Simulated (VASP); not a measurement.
SiO2, 12 atoms in the cell. It takes space group P4_12_12 (No. 92, tetragonal). The conventional cell has a = 4.988 Å, b = 4.988 Å, c = 6.970 Å, α = 90.00°, β = 90.00°, γ = 90.00°. Within 2.2 Å of Si (site symmetry 2) lie 4 O at 1.63 Å. O (site symmetry 1) has 2 Si at 1.63 Å within 2.2 Å. 

| Property | Result |
| --- | --- |
| Program | VASP 6.6.1 |
| Task | single point |
| Functional | PBE |
| Potentials or basis | VASP PAW PBE potentials, release 64 (Si, O) |
| Cutoff | 520 eV |
| k mesh | 5 × 5 × 4 |
| Occupations | fermi-dirac, width 0.02 eV |
| Spin | no spin polarisation |
| Dipole correction | no |
| Further INCAR settings | ALGO = Normal; EDIFF = 1e-06; NBANDS = 44 |

Potentials or basis: VASP PAW PBE potentials, release 64 (Si, O).

The run is started by

```console
$ cat potpaw_PBE.64/Si/POTCAR potpaw_PBE.64/O/POTCAR > POTCAR
$ mpirun -np 1 vasp_std > vasp.out
```

Hardware: 1 thread of Intel(R) Xeon(R) Platinum 8488C (Sapphire Rapids), on a shared host.

Q: How long does it take, and how much memory?

A: Wall time 2.2 min on 1 thread of Intel(R) Xeon(R) Platinum 8488C (Sapphire Rapids), with other jobs on the host, peak memory 0.29 GiB. Counts: scf iterations 14, k points 18.
